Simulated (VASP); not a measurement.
# BSbH2 in VASP: a series of runs, part 3 of 3

VASP 6.6.1.

## 4. Single point, PBE+D3(BJ) (biaxial strain +0.040, then relaxed in part)

The input, INCAR:

```
PREC = Accurate
ENCUT = 420
EDIFF = 1E-6
ISMEAR = 0
SIGMA = 0.02
LREAL = F
LASPH = T
NELM = 120
ALGO = Normal
ISIF = 2
LWAVE = F
LCHARG = F
LDIPOL = T
IDIPOL = 3
DIPOL = 0.5 0.5 0.496
GGA = PE
IVDW = 12
NBANDS = 18
GGA_COMPAT = F
NELMDL = -8
```

The input, KPOINTS:

```
Automatic mesh
0
Gamma
  9 9 1
```

The input, POSCAR:

```
BSbH2
1.0
    3.8808962106      0.0000000000      0.0000000000
   -1.9404481053      3.3609547078      0.0000000000
    0.0000000000      0.0000000000     32.0000000000
B Sb H
1 1 2
Direct
    0.3333333333      0.6666666667      0.5090715756
    0.6666666667      0.3333333333      0.4902817657
    0.3333333333      0.6666666667      0.5468005225
    0.6666666667      0.3333333333      0.4366586363
```

Potentials or basis: VASP PAW PBE potentials, release 64 (B, Sb_d_GW, H).

On the command line:

```console
$ cat potpaw_PBE.64/B/POTCAR potpaw_PBE.64/Sb_d_GW/POTCAR potpaw_PBE.64/H/POTCAR > POTCAR
$ mpirun -np 1 vasp_std > vasp.out
```

OUTCAR:

```text
PREC = Accurate
   ENCUT = 420
   EDIFF = 1E-6
   ISMEAR = 0
   LREAL = F
   LASPH = T
   NELM = 120
   ISIF = 2
   GGA = PE
   IVDW = 12
   NELMDL = -8
 IVDW          = 12

 ion  position               nearest neighbor table
   1  0.333  0.667  0.509-   3 1.21   2 2.32   2 2.32   2 2.32
   2  0.667  0.333  0.490-   4 1.72   1 2.32   1 2.32   1 2.32
   3  0.333  0.667  0.547-   1 1.21
   4  0.667  0.333  0.437-   2 1.72

  LATTYP: Found a hexagonal cell.
 ALAT       =     3.8808962106
 C/A-ratio  =     8.2455181132

  Lattice vectors:

 A1 = (   3.8808962106,   0.0000000000,   0.0000000000)
 A2 = (  -1.9404481053,   3.3609547078,   0.0000000000)
 A3 = (   0.0000000000,   0.0000000000,  32.0000000000)

Analysis of symmetry for initial positions (statically):
=====================================================================
 Subroutine PRICEL returns:
 Original cell was already a primitive cell.

 Routine SETGRP: Setting up the symmetry group for a
 hexagonal supercell.

 Subroutine GETGRP returns: Found  6 space group operations
 (whereof  6 operations were pure point group operations)
 out of a pool of 24 trial point group operations.

The static configuration has the point symmetry C_3v.

Analysis of symmetry for dynamics (positions and initial velocities):
=====================================================================
 Subroutine PRICEL returns:
 Original cell was already a primitive cell.

 Routine SETGRP: Setting up the symmetry group for a
 hexagonal supercell.

 Subroutine GETGRP returns: Found  6 space group operations
 (whereof  6 operations were pure point group operations)
 out of a pool of 24 trial point group operations.

The dynamic configuration has the point symmetry C_3v.

 Subroutine INISYM returns: Found  6 space group operations
 (whereof  6 operations are pure point group operations),
 and found     1 'primitive' translations

----------------------------------------------------------------------------------------

                                     Primitive cell

  volume of cell :     417.3925

  direct lattice vectors                    reciprocal lattice vectors
     3.880896211  0.000000000  0.000000000     0.257672441  0.148767253  0.000000000
    -1.940448105  3.360954708  0.000000000     0.000000000  0.297534506  0.000000000
     0.000000000  0.000000000 32.000000000     0.000000000  0.000000000  0.031250000

  length of vectors
     3.880896211  3.880896211 32.000000000     0.297534506  0.297534506  0.031250000

  position of ions in fractional coordinates (direct lattice)
     0.333333333  0.666666667  0.509071576
     0.666666667  0.333333333  0.490281766
     0.333333333  0.666666667  0.546800522
     0.666666667  0.333333333  0.436658636

  ion indices of the primitive-cell ions
   primitive index   ion index
                 1           1
                 2           2
                 3           3
                 4           4

----------------------------------------------------------------------------------------
[... 34 lines left out ...]
  0.333333  0.111111  0.000000     12.000000
  0.444444  0.111111  0.000000      6.000000
  0.222222  0.222222  0.000000      6.000000
  0.333333  0.222222  0.000000     12.000000
  0.333333  0.333333  0.000000      2.000000
   k-points           NKPTS =     12   k-points in BZ     NKDIM =     12   number of bands    NBANDS=     18
   number of dos      NEDOS =    301   number of ions     NIONS =      4
   total plane-waves  NPLWV = 169344
   dimension x,y,z NGX =    28 NGY =   28 NGZ =  216
   dimension x,y,z NGXF=    56 NGYF=   56 NGZF=  432
   ions per type =               1   1   2
   NGX,Y,Z   is equivalent  to a cutoff of  11.99, 11.99, 11.22 a.u.
   NGXF,Y,Z  is equivalent  to a cutoff of  23.99, 23.99, 22.44 a.u.
 SYSTEM =  unknown system
   PREC   = accura    normal or accurate (medium, high low for compatibility)
   ISTART =      0    job   : 0-new  1-cont  2-samecut
   ICHARG =      2    charge: 1-file 2-atom 10-const
   ISPIN  =      1    spin polarized calculation?
   LNONCOLLINEAR =      F non collinear calculations
   LSORBIT =      F    spin-orbit coupling
   LASPH  =      T    aspherical Exc in radial PAW
   ENCUT  =  420.0 eV  30.87 Ry    5.56 a.u.   6.49  6.49 53.47*2*pi/ulx,y,z
   NELM   =    120;   NELMIN=  2; NELMDL= -8     # of ELM steps
   EDIFF  = 0.1E-05   stopping-criterion for ELM
   LREAL  =      F    real-space projection
   EDIFFG = 0.1E-04   stopping-criterion for IOM
   NSW    =      0    number of steps for IOM
   IBRION =     -1    ionic relax: 0-MD 1-quasi-New 2-CG
   NFREE  =      0    steps in history (QN), initial steepest desc. (CG)
   ISIF   =      2    stress and relaxation
   ISYM   =      2    0-nonsym 1-usesym 2-fastsym
   POTIM  = 0.5000    time-step for ionic-motion
   TEBEG  =    0.0;   TEEND  =   0.0 temperature during run
   PSTRESS=    0.0 pullay stress
   NELECT =      20.0000    total number of electrons
   NUPDOWN=      -1.0000    fix difference up-down
   EMIN   =  10.00;   EMAX   =-10.00  energy-range for DOS
   EFERMI =   0.00;   METHOD = LEGACY
   ISMEAR =     0;   SIGMA  =   0.02  broadening in eV -4-tet -1-fermi 0-gaus
   EFERMI_NEDOS =   21; number of points for ismear=-14 and -15
   IALGO  =     38    algorithm
   IMIX   =      4    mixing-type and parameters
     AMIX     =   0.40;   BMIX     =  1.00
     AMIX_MAG =   1.60;   BMIX_MAG =  1.00
  volume/ion in A,a.u.               =     104.35       704.18
  Fermi-wavevector in a.u.,A,eV,Ry     =   0.594616  1.123661  4.810588  0.353568
  Thomas-Fermi vector in A             =   1.644266
   LORBIT       =      0    0 simple, 1 ext, 2 COOP (PROOUT), +10 PAW based schemes
   GGA     = PE    functional components
   LHFCALC =     F    Hartree Fock is set to
   AEXX    =    0.0000 exact exchange contribution
   IVDW    =    12    specifies the selected vdW correction
   LEPSILON=     F    determine dielectric tensor
   LRPA    =     F    only Hartree local field effects (RPA)
 non-spin polarized calculation
 Gauss-broadening in eV      SIGMA  =   0.02
  energy-cutoff  :      420.00
  volume of cell :      417.39
 maximum number of plane-waves:      8231
 NGX is ok and might be reduce to    28
   NGX = 13   NGY = 13   NGZ =107

 dipolmoment           0.000000      0.000000     -0.000000 electrons x Angstroem

 number of electron      19.9999992 magnetization

 dipolmoment           0.000000      0.000000      0.016554 electrons x Angstroem

 Free energy of the ion-electron system (eV)
  ---------------------------------------------------
  ext. energy  EPLUGINS =         0.00000000
  ---------------------------------------------------
  free energy    TOTEN  =       -16.87342766 eV

  energy without entropy =      -16.87342766  energy(sigma->0) =      -16.87342766

 E-fermi :  -3.9798     XC(G=0):  -1.5632

 val. band max:       -4.1125062554   @ k =   0.0000   0.0000   0.0000
 cond. band min:      -2.0509828862   @ k =   0.0000   0.0000   0.0000
 fundamental gap:      2.0615233691
 Fermi energy:        -3.9798234721

 k-point     1 :       0.0000    0.0000    0.0000
  band No.  band energies     occupation
      1     -32.4618      2.00000
      2     -32.3939      2.00000
      3     -32.3939      2.00000
      4     -32.3551      2.00000
      5     -32.3551      2.00000
      6     -15.2067      2.00000
[... 229 lines left out ...]
      5     -32.3423      2.00000
      6     -12.9675      2.00000
[... 10 lines left out ...]
     17       4.3497      0.00000
     18       4.5960      0.00000

------------------------ aborting loop because EDIFF is reached ----------------------------------------

 vacuum level on the upper side and lower side of the slab       (xc-potential included)         0.106        -0.119

 Edisp (eV)   -0.35858

 E8    (eV) :    -0.1497

  FORCE on cell =-STRESS in cart. coord.  units (eV):
  Direction    XX          YY          ZZ          XY          YZ          ZX
  --------------------------------------------------------------------------------------
  -------------------------------------------------------------------------------------
  Total      -2.38652    -2.38652    -0.07884     0.00000    -0.00000     0.00000
  in kB      -9.16077    -9.16077    -0.30263     0.00000    -0.00000     0.00000
  external pressure =       -6.21 kB  Pullay stress =        0.00 kB

 VOLUME and BASIS-vectors are now :
 -----------------------------------------------------------------------------
  energy-cutoff  :      420.00
  volume of cell :      417.39
      direct lattice vectors                 reciprocal lattice vectors
     3.880896211  0.000000000  0.000000000     0.257672441  0.148767253  0.000000000
    -1.940448105  3.360954708  0.000000000     0.000000000  0.297534506  0.000000000
     0.000000000  0.000000000 32.000000000     0.000000000  0.000000000  0.031250000

 POSITION                                       TOTAL-FORCE (eV/Angst)
 -----------------------------------------------------------------------------------
     -0.00000      2.24064     16.29029         0.000000     -0.000000     -0.020372
      1.94045      1.12032     15.68902        -0.000000      0.000000      0.000403
     -0.00000      2.24064     17.49762         0.000000     -0.000000      0.026779
      1.94045      1.12032     13.97308         0.000000     -0.000000     -0.006810
 -----------------------------------------------------------------------------------
    total drift:                                0.000001     -0.000001     -0.002520

  FREE ENERGIE OF THE ION-ELECTRON SYSTEM (eV)
  ---------------------------------------------------
  free  energy   TOTEN  =       -17.2320034134 eV

  energy  without entropy=      -17.2320034134  energy(sigma->0) =      -17.23200341

 vacuum level on the upper side and lower side of the slab         1.054         0.824
```

Run time: 2.8 min. Hardware: 1 thread of AMD EPYC 7R13 (Zen 3), shared host; peak memory 0.44 GiB.

What came out:

| Item | Value |
| --- | --- |
| Free energy | -17.2320 eV |
| Largest force | 0.027 eV/Å |
| Band gap on the k mesh | 2.06 eV |
| Dispersion energy per atom | -0.090 eV |

Forces in eV/Å, atoms in the order of the input:
```
B    0.000  0.000 -0.020
Sb   0.000  0.000  0.000
H    0.000  0.000  0.027
H    0.000  0.000 -0.007
```

Levels at points of the mesh, in eV from the valence-band top:
| k point | band 6 | band 7 | band 8 | band 9 | band 10 | band 11 | band 12 | band 13 | band 14 | band 15 |
| --- | --- | --- | --- | --- | --- | --- | --- | --- | --- | --- |
| (0.00, 0.00, 0.00) | -11.09 | -5.93 | -2.13 | 0.00 | 0.00 | 2.06 | 4.10 | 4.54 | 4.54 | 4.63 |

Caveat: the cell differs from its parent crystal (biaxial strain +0.040, then relaxed in part); spin-orbit coupling is left out, which moves the levels of the heavy elements.

## 5. Summary

| level | cell | cutoff (eV) | gap on the mesh (eV) | largest force (eV/Å) |
| --- | --- | --- | --- | --- |
| PBE+D3(BJ) | a = 3.732, b = 3.732, c = 32.000 Å, angles 90.0, 90.0, 120.0°, 4 atoms, atomic positions A | 420 | 2.69 | 0.02 |
| r2SCAN | a = 3.732, b = 3.732, c = 32.000 Å, angles 90.0, 90.0, 120.0°, 4 atoms, atomic positions A | 460 | 2.92 | 0.14 |
| PBE+D3(BJ) | a = 3.881, b = 3.881, c = 32.000 Å, angles 90.0, 90.0, 120.0°, 4 atoms, atomic positions B | 420 | 2.06 | 0.03 |

Alike in all rows: task single point; potentials or basis VASP PAW PBE potentials, release 64 (B, Sb_d_GW, H); no spin polarisation; k mesh 9 × 9 × 1; smearing gaussian 0.02 eV.

Caveats: spin-orbit coupling is left out, which moves the levels of the heavy elements; the PAW data sets were made with another functional, which shifts forces and pressure a little (at least some runs).

Absolute energies hang on the potentials; compare differences alone.
